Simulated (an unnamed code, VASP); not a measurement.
**Two plane-wave programs on GaSb**

```xyz
2
Lattice="0.0383 3.0659 3.0659 3.0659 0.0383 3.0659 3.1042 3.1042 0.0000" Properties=species:S:1:pos:R:3 pbc="T T T"
Ga    0.0000    0.0000    0.0101
Sb    1.5521    1.5521    1.5228
```

Change from the starting cell: shear_xy strain +2.5%.

Alike in both runs: task single point; functional r2SCAN; k mesh 8 × 8 × 8; occupations fermi-dirac, width 0.02 eV; no spin polarisation.

|  | VASP | unnamed code |
| --- | --- | --- |
| version | VASP 6.6.1 | unnamed code |
| potentials or method | VASP PAW PBE potentials, release 64 (Ga_d, Sb_d_GW) | plane waves, PAW |
| plane-wave cutoff (eV) | 550 | 500 |
| valence electrons in the cell | 28 | 28 |

|  | VASP | unnamed code | unnamed code less VASP |
| --- | --- | --- | --- |
| pressure (GPa) | 0.0 | 0.0 | -0.01 |
| traceless stress, the component that is largest in VASP (GPa) | -1.11 | -1.10 | +0.009 |

VASP's potentials were made for PBE, not for r2SCAN. With one functional, cell and mesh, what is left measures potentials, basis and numerics.

Neither program's run includes spin-orbit coupling.
